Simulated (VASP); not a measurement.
# H3WCl4 (R3m) in VASP: notebook

Runs on H3WCl4. Level: PBE. Tasks: relaxation of cell and atoms, single point.

Program: VASP 6.6.1. These are calculated values, not measurements. Logs are shortened: lines on timing, memory, paths and dates and some standing lists are left out, and cuts for length are marked.

## 1. The cell of the first run

The structure is trigonal, space group R3m (No. 160). Conventional cell: a = 6.900 Å, b = 6.900 Å, c = 10.770 Å, α = 90.00°, β = 90.00°, γ = 120.00°. Within 2.4 Å of H (site symmetry m) lie 1 W at 1.70 Å and 3 Cl at 2.36 to 2.37 Å. W (site symmetry 3m) has 3 H at 1.70 Å and 4 Cl at 2.30 to 2.31 Å within 2.4 Å. Cl (site symmetry 3m) has 1 W at 2.30 Å and 6 H at 2.36 to 3.02 Å within 3.1 Å. Within 3.2 Å of Cl (site symmetry m) lie 1 W at 2.31 Å and 4 H at 2.37 to 3.12 Å and 2 Cl at 3.13 Å.

## 2. Relaxation of cell and atoms, PBE

INCAR

```
SYSTEM = H3WCl4
PREC = Accurate
ENCUT = 600
EDIFF = 1E-6
ISMEAR = 0
SIGMA = 0.2
LREAL = .False.
LASPH = .True.
NELM = 80
ALGO = Fast
ISIF = 3
LWAVE = .False.
LCHARG = .False.
GGA = PE
IBRION = 2
NSW = 36
EDIFFG = -0.08
```

KPOINTS

```
Automatic mesh
0
Gamma
  3 3 3
  0 0 0
```

POSCAR

```
H3WCl4
1.0
    3.4500000000      1.9918584300      3.5900000000
   -3.4500000000      1.9918584300      3.5900000000
    0.0000000000     -3.9837168600      3.5900000000
H W Cl
3 1 4
Direct
    0.8130000000      0.8130000000      0.2150000000
    0.8130000000      0.2150000000      0.8130000000
    0.2150000000      0.8130000000      0.8130000000
    0.0000000000      0.0000000000      0.0000000000
    0.7860000000      0.7860000000      0.7860000000
    0.2530000000      0.7070000000      0.2530000000
    0.7070000000      0.2530000000      0.2530000000
    0.2530000000      0.2530000000      0.7070000000
```

Potentials or basis: VASP PAW PBE potentials, release 64 (H, W_sv, Cl).

The run is started by

```sh
> cat potpaw_PBE.64/H/POTCAR potpaw_PBE.64/W_sv/POTCAR potpaw_PBE.64/Cl/POTCAR > POTCAR
> mpirun -np 1 vasp_std > vasp.out
```

OUTCAR:

```text
SYSTEM = H3WCl4
   PREC = Accurate
   ENCUT = 600
   EDIFF = 1E-6
   ISMEAR = 0
   LREAL = .False.
   LASPH = .True.
   NELM = 80
   ISIF = 3
   GGA = PE
   IBRION = 2
   NSW = 36
   EDIFFG = -0.08

 ion  position               nearest neighbor table
   1  0.813  0.813  0.215-   4 1.70
   2  0.813  0.215  0.813-   4 1.70
   3  0.215  0.813  0.813-   4 1.70
   4  0.000  0.000  0.000-   2 1.70   3 1.70   1 1.70   5 2.30   6 2.31   7 2.31   8 2.31
   5  0.786  0.786  0.786-   4 2.30
   6  0.253  0.707  0.253-   4 2.31
   7  0.707  0.253  0.253-   4 2.31
   8  0.253  0.253  0.707-   4 2.31

  LATTYP: Found a trigonal (rhomboedric) cell.
 ALAT       =     5.3626579236
 COS(alpha) =     0.1722332144

  Lattice vectors:

 A1 = (   3.4500000000,   1.9918584300,   3.5900000000)
 A2 = (  -3.4500000000,   1.9918584300,   3.5900000000)
 A3 = (   0.0000000000,  -3.9837168600,   3.5900000000)

Analysis of symmetry for initial positions (statically):
=====================================================================
 Subroutine PRICEL returns:
 Original cell was already a primitive cell.

 Routine SETGRP: Setting up the symmetry group for a
 trigonal (rhombohedral) supercell.

 Subroutine GETGRP returns: Found  6 space group operations
 (whereof  6 operations were pure point group operations)
 out of a pool of 12 trial point group operations.

The static configuration has the point symmetry C_3v.

Analysis of symmetry for dynamics (positions and initial velocities):
=====================================================================
 Subroutine PRICEL returns:
 Original cell was already a primitive cell.

 Routine SETGRP: Setting up the symmetry group for a
 trigonal (rhombohedral) supercell.

 Subroutine GETGRP returns: Found  6 space group operations
 (whereof  6 operations were pure point group operations)
 out of a pool of 12 trial point group operations.

The dynamic configuration has the point symmetry C_3v.

 Subroutine INISYM returns: Found  6 space group operations
 (whereof  6 operations are pure point group operations),
 and found     1 'primitive' translations

----------------------------------------------------------------------------------------

                                     Primitive cell

  volume of cell :     148.0210

  direct lattice vectors                    reciprocal lattice vectors
     3.450000000  1.991858430  3.590000000     0.144927536  0.083673952  0.092850511
    -3.450000000  1.991858430  3.590000000    -0.144927536  0.083673952  0.092850511
     0.000000000 -3.983716860  3.590000000     0.000000000 -0.167347904  0.092850511

  length of vectors
     5.362657924  5.362657924  5.362657925     0.191380611  0.191380611  0.191380611

  position of ions in fractional coordinates (direct lattice)
     0.813000000  0.813000000  0.215000000
     0.813000000  0.215000000  0.813000000
     0.215000000  0.813000000  0.813000000
     0.000000000  0.000000000  0.000000000
     0.786000000  0.786000000  0.786000000
     0.253000000  0.707000000  0.253000000
     0.707000000  0.253000000  0.253000000
     0.253000000  0.253000000  0.707000000

  ion indices of the primitive-cell ions
   primitive index   ion index
                 1           1
                 2           2
                 3           3
                 4           4
                 5           5
                 6           6
                 7           7
                 8           8

----------------------------------------------------------------------------------------

 KPOINTS: Automatic mesh

Automatic generation of k-mesh.
 Grid dimensions read from file:
 generate k-points for:    3    3    3

 Generating k-lattice:

  Cartesian coordinates                     Fractional coordinates (reciprocal lattice)
     0.048309179  0.027891317  0.030950170     0.333333333 -0.000000000  0.000000000
    -0.048309179  0.027891317  0.030950170    -0.000000000  0.333333333  0.000000000
     0.000000000 -0.055782635  0.030950170     0.000000000  0.000000000  0.333333333

  Length of vectors
     0.063793537  0.063793537  0.063793537

  Shift w.r.t. Gamma in fractional coordinates (k-lattice)
     0.000000000  0.000000000  0.000000000

 Subroutine IBZKPT returns following result:
 ===========================================

 Found      6 irreducible k-points:

 Following reciprocal coordinates:
            Coordinates               Weight
  0.000000  0.000000  0.000000      1.000000
  0.333333  0.000000 -0.000000      6.000000
  0.333333  0.333333 -0.000000      6.000000
 -0.333333  0.333333  0.000000      6.000000
  0.333333  0.333333  0.333333      2.000000
 -0.333333  0.333333  0.333333      6.000000
   k-points           NKPTS =      6   k-points in BZ     NKDIM =      6   number of bands    NBANDS=     27
   number of dos      NEDOS =    301   number of ions     NIONS =      8
   total plane-waves  NPLWV = 110592
   dimension x,y,z NGX =    48 NGY =   48 NGZ =   48
[... 22 lines left out ...]
   POTIM  = 0.5000    time-step for ionic-motion
   TEBEG  =    0.0;   TEEND  =   0.0 temperature during run
   PSTRESS=    0.0 pullay stress
   NELECT =      45.0000    total number of electrons
   NUPDOWN=      -1.0000    fix difference up-down
   EMIN   =  10.00;   EMAX   =-10.00  energy-range for DOS
   EFERMI =   0.00;   METHOD = LEGACY
   ISMEAR =     0;   SIGMA  =   0.20  broadening in eV -4-tet -1-fermi 0-gaus
   EFERMI_NEDOS =   21; number of points for ismear=-14 and -15
   IALGO  =     68    algorithm
   IMIX   =      4    mixing-type and parameters
     AMIX     =   0.40;   BMIX     =  1.00
     AMIX_MAG =   1.60;   BMIX_MAG =  1.00
  volume/ion in A,a.u.               =      18.50       124.86
  Fermi-wavevector in a.u.,A,eV,Ry     =   1.100790  2.080192 16.486713  1.211739
  Thomas-Fermi vector in A             =   2.237207
   LORBIT       =      0    0 simple, 1 ext, 2 COOP (PROOUT), +10 PAW based schemes
   GGA     = PE    functional components
   LHFCALC =     F    Hartree Fock is set to
   AEXX    =    0.0000 exact exchange contribution
   IVDW    =     0    specifies the selected vdW correction
   LEPSILON=     F    determine dielectric tensor
   LRPA    =     F    only Hartree local field effects (RPA)
 conjugate gradient relaxation of ions
 non-spin polarized calculation
 RMM-DIIS sequential band-by-band and
 Gauss-broadening in eV      SIGMA  =   0.20
  energy-cutoff  :      600.00
  volume of cell :      148.02
 maximum number of plane-waves:      4983
 NGX is ok and might be reduce to    48

--------------------------------------- Ionic step        1  -------------------------------------------

 number of electron      45.0000000 magnetization

 Free energy of the ion-electron system (eV)
  ---------------------------------------------------
  ext. energy  EPLUGINS =         0.00000000
  ---------------------------------------------------
  free energy    TOTEN  =       -29.96804599 eV

  energy without entropy =      -29.90725922  energy(sigma->0) =      -29.93765260

------------------------ aborting loop because EDIFF is reached ----------------------------------------

  FORCE on cell =-STRESS in cart. coord.  units (eV):
  Direction    XX          YY          ZZ          XY          YZ          ZX
  --------------------------------------------------------------------------------------
  -------------------------------------------------------------------------------------
  Total        5.8655902      5.8655902      2.1330202     -0.0000000     -0.0000000      0.0000000
  in kB       63.4890810     63.4890810     23.0877860     -0.0000000     -0.0000000      0.0000000
  external PRESSURE =      50.0219827 kB  Pullay stress =       0.0000000 kB
[... 107 lines left out ...]
  FREE ENERGIE OF THE ION-ELECTRON SYSTEM (eV)
  ---------------------------------------------------
  free  energy   TOTEN  =       -30.3441671839 eV

  energy  without entropy=      -30.2447472561  energy(sigma->0) =      -30.29445722

 E-fermi :   0.0195     XC(G=0):  -8.0016

 val. band max:       -0.0417541508   @ k =   0.3333   0.3333  -0.0000
 cond. band min:       0.0493774849   @ k =  -0.3333   0.3333   0.0000
 fundamental gap:      0.0911316357
 Fermi energy:         0.0195019007

 k-point     1 :       0.0000    0.0000    0.0000
  band No.  band energies     occupation
      1     -74.3775      2.00000
      2     -38.9312      2.00000
      3     -38.3734      2.00000
      4     -38.3734      2.00000
      5     -15.5819      2.00000
      6     -14.1141      2.00000
[... 169 lines left out ...]
     26       4.2245      0.00000
     27       5.3820      0.00000

[... ionic steps 4 to 31 ...]

--------------------------------------- Ionic step       32  -------------------------------------------

 number of electron      44.9999998 magnetization

------------------------ aborting loop because EDIFF is reached ----------------------------------------

  FORCE on cell =-STRESS in cart. coord.  units (eV):
  Direction    XX          YY          ZZ          XY          YZ          ZX
  --------------------------------------------------------------------------------------
  -------------------------------------------------------------------------------------
  Total        0.1159600      0.1159600      0.4620524     -0.0000000      0.0000000      0.0000000
  in kB        0.9556705      0.9556705      3.8079510     -0.0000000      0.0000000      0.0000000
  external PRESSURE =       1.9064306 kB  Pullay stress =       0.0000000 kB
[... 69 lines left out ...]
  energy  without entropy=      -31.1207028851  energy(sigma->0) =      -31.21175857

--------------------------------------- Ionic step       34  -------------------------------------------

 number of electron      44.9999999 magnetization

 Free energy of the ion-electron system (eV)
  ---------------------------------------------------
  ext. energy  EPLUGINS =         0.00000000
  ---------------------------------------------------
  free energy    TOTEN  =       -31.30312804 eV

  energy without entropy =      -31.12079742  energy(sigma->0) =      -31.21196273

 E-fermi :  -1.5087     XC(G=0):  -7.1100

 val. band max:       -1.5687947350   @ k =  -0.3333   0.3333   0.3333
 cond. band min:       0.5562392683   @ k =   0.3333   0.3333  -0.0000
 fundamental gap:      2.1250340033
 Fermi energy:        -1.5086518699

 k-point     1 :       0.0000    0.0000    0.0000
  band No.  band energies     occupation
      1     -75.4693      2.00000
      2     -39.9072      2.00000
      3     -39.5186      2.00000
      4     -39.5186      2.00000
      5     -16.4703      2.00000
      6     -15.2900      2.00000
[... 204 lines left out ...]
  FREE ENERGIE OF THE ION-ELECTRON SYSTEM (eV)
  ---------------------------------------------------
  free  energy   TOTEN  =       -31.3031280435 eV

  energy  without entropy=      -31.1207974197  energy(sigma->0) =      -31.21196273

 reached required accuracy - stopping structural energy minimisation
```

Run time: 31 min. Hardware: 1 thread of Oxide Virtual Turin-like, shared host; peak memory 0.35 GiB.

What came out:

```
Free energy                           : -31.3031 eV
Relaxed volume                        : 24.48 Å³/atom
Relaxed cell                          : a = 5.902 Å, b = 5.902 Å, c = 5.902 Å, α = 79.17°, β = 79.17°, γ = 79.17°
Space group after relaxing (to 0.1 Å) : R3m (No. 160)
Energy gained by relaxing             : 166.9 meV/atom
Ionic steps                           : 34
Pressure after relaxing               : 0.0 GPa
Largest force after relaxing          : 0.054 eV/Å
Band gap on the k mesh                : zero (an odd number of electrons rules out a gap without spin polarisation)
```

Forces on the atoms (eV/Å):
```
H    0.000 -0.024  0.033
H   -0.021  0.012  0.033
H    0.021  0.012  0.033
W    0.000  0.000 -0.054
Cl   0.000  0.000 -0.011
Cl  -0.036  0.021 -0.012
Cl   0.036  0.021 -0.012
Cl   0.000 -0.041 -0.012
```

Stress tensor (GPa, compression positive):
```
 0.04  0.00  0.00
 0.00  0.04  0.00
 0.00  0.00 -0.13
```

Step by step:
```
step  energy change (eV)  largest force (eV/Å)  pressure (GPa)  volume (Å³)
   1              0.0000                1.9752            5.00       148.02
   2             -0.3761                1.4718           -1.07       160.72
   3             -0.3761                1.4873           -0.98       160.48
   4             -0.5957                1.5142            0.32       163.03
   5             -0.6100                2.2498            0.78       163.80
   6             -0.7473                1.8477            0.61       165.39
   7             -1.0418                0.9653           -0.01       170.17
   8             -1.0701                1.5691           -1.78       179.69
   9             -1.1504                1.2003           -0.90       175.14
  10             -1.2206                0.5043           -0.36       173.78
  11             -1.2422                0.6080            0.28       172.57
  12             -1.2661                0.1592            0.69       172.56
  13             -1.2679                0.1586            0.84       172.56
  14             -1.2781                0.1474            0.27       174.38
  15             -1.2804                0.2145           -0.13       175.72
  16             -1.2889                0.1861           -0.12       176.62
  17             -1.3034                0.2415           -0.08       178.75
  18             -1.3092                0.4707            0.01       183.07
  19             -1.3108                0.3998           -0.02       181.68
  20             -1.3163                0.0928            0.16       182.53
  21             -1.3167                0.0846            0.23       182.82
  22             -1.3168                0.0995            0.24       182.86
  23             -1.3180                0.1018            0.18       183.38
  24             -1.3208                0.1110            0.02       184.97
  25             -1.3226                0.1951           -0.29       188.17
  26             -1.3234                0.1915           -0.29       188.45
  27             -1.3254                0.1807           -0.23       189.31
  28             -1.3283                0.1593           -0.14       191.03
  29             -1.3286                0.4082            0.07       194.48
  30             -1.3294                0.2705           -0.03       192.87
  31             -1.3315                0.1638            0.05       193.42
  32             -1.3332                0.2189            0.19       194.41
  33             -1.3348                0.0907            0.06       195.28
  34             -1.3351                0.0537           -0.01       195.85
```

Final structure:
```yaml
crystal:
  lattice:
    - [3.76103, 2.17143, 3.99683]
    - [-3.76103, 2.17143, 3.99683]
    - [0.00000, -4.34287, 3.99683]
  atoms:
    - { symbol: H, position: [0.81472, 0.81472, 0.20728] }
    - { symbol: H, position: [0.81472, 0.20728, 0.81472] }
    - { symbol: H, position: [0.20728, 0.81472, 0.81472] }
    - { symbol: W, position: [0.96280, 0.96280, 0.96280] }
    - { symbol: Cl, position: [0.77988, 0.77988, 0.77988] }
    - { symbol: Cl, position: [0.23220, 0.79619, 0.23220] }
    - { symbol: Cl, position: [0.79619, 0.23220, 0.23220] }
    - { symbol: Cl, position: [0.23220, 0.23220, 0.79619] }
```

Levels at points of the mesh, in eV from the Fermi level:
| k point | band 19 | band 20 | band 21 | band 22 | band 23 | band 24 | band 25 | band 26 | band 27 |
| --- | --- | --- | --- | --- | --- | --- | --- | --- | --- |
| (0.00, 0.00, 0.00) | -1.12 | -0.78 | -0.49 | -0.13 | -0.13 | 2.07 | 2.07 | 4.29 | 5.32 |

Caveat: the k points lie up to 0.37 Å⁻¹ apart in the final cell, too coarse for converged energies and pressures of a metal; the volume moved by over 15 % at a fixed basis, so the end points are rough; spin-orbit coupling is left out, which moves the levels of the heavy elements; this functional lacks dispersion, which binds layers or chains, so the pressure and a relaxed spacing across them are unreliable; an odd number of electrons without spin polarisation forces a metal; a magnetic or distorted state may lie lower; the relaxation stopped at a loose force limit of 0.08 eV/Å, so its end isn't a converged minimum.

## 3. Single point, PBE

This run uses another cell than the first one, of 22.30 Å³/atom.

INCAR

```
PREC     = Accurate       # precision mode
ENCUT    = 520            # plane-wave cutoff, eV
EDIFF    = 1E-6           # SCF threshold, eV
ISMEAR   = 0              # smearing method
SIGMA    = 0.1            # smearing width, eV
LREAL    = F              # projectors in reciprocal space
LASPH    = T              # aspherical terms in the spheres
NELM     = 80             # most SCF steps
ALGO     = Fast           # electronic algorithm
ISIF     = 2              # what is computed and relaxed
LWAVE    = F              # write WAVECAR
LCHARG   = F              # write CHGCAR
GGA      = PE             # functional
NBANDS   = 32             # bands
```

KPOINTS

```
Automatic mesh
0
Gamma
  6 6 6
```

POSCAR

```
H3WCl4
1.0
    3.9276745603      2.2676439647      3.3377741945
   -3.9276745603      2.2676439647      3.3377741945
    0.0000000000     -4.5352879294      3.3377741946
H W Cl
3 1 4
Direct
    0.8140980599      0.8140980599      0.1917392286
    0.8140980599      0.1917392286      0.8140980599
    0.1917392286      0.8140980599      0.8140980599
    0.9587554934      0.9587554934      0.9587554934
    0.7391613086      0.7391613086      0.7391613086
    0.2460863890      0.8299750716      0.2460863890
    0.8299750716      0.2460863890      0.2460863890
    0.2460863890      0.2460863890      0.8299750716
```

Potentials or basis: VASP PAW PBE potentials, release 64 (H, W_sv, Cl).

The run is started by

```sh
> cat potpaw_PBE.64/H/POTCAR potpaw_PBE.64/W_sv/POTCAR potpaw_PBE.64/Cl/POTCAR > POTCAR
> mpirun -np 1 vasp_std > vasp.out
```

It took 5.4 min on 1 thread of Oxide Virtual Turin-like, shared host; peak memory 0.32 GiB.

It converged, with:

- Free energy: -31.2690 eV
- Pressure: -0.1 GPa
- Largest force: 0.014 eV/Å
- Band gap on the k mesh: zero (an odd number of electrons rules out a gap without spin polarisation)

Forces on the atoms (eV/Å):
```
H    0.000 -0.013 -0.003
H   -0.011  0.007 -0.003
H    0.011  0.007 -0.003
W    0.000  0.000 -0.004
Cl   0.000  0.000  0.007
Cl   0.002 -0.001  0.002
Cl  -0.002 -0.001  0.002
Cl   0.000  0.003  0.002
```

Levels at points of the mesh, in eV from the Fermi level:
| k point | band 19 | band 20 | band 21 | band 22 | band 23 | band 24 | band 25 | band 26 | band 27 | band 28 |
| --- | --- | --- | --- | --- | --- | --- | --- | --- | --- | --- |
| (0.00, 0.00, 0.00) | -1.33 | -0.91 | -0.32 | -0.24 | -0.24 | 2.17 | 2.17 | 4.29 | 5.33 | 5.33 |
| (0.50, 0.00, 0.00) | -1.02 | -0.90 | -0.33 | -0.15 | -0.08 | 2.10 | 2.13 | 4.67 | 5.19 | 5.80 |
| (0.50, 0.50, 0.00) | -0.82 | -0.78 | -0.33 | -0.05 | 0.02 | 2.04 | 2.12 | 5.16 | 5.24 | 5.92 |
| (0.50, 0.50, 0.50) | -0.84 | -0.63 | -0.13 | 0.03 | 0.03 | 2.12 | 2.12 | 5.10 | 5.75 | 5.75 |

Caveat: spin-orbit coupling is left out, which moves the levels of the heavy elements; an odd number of electrons without spin polarisation forces a metal; a magnetic or distorted state may lie lower.

The gap in the log of VASP goes by the Fermi energy; the results here count the filled bands.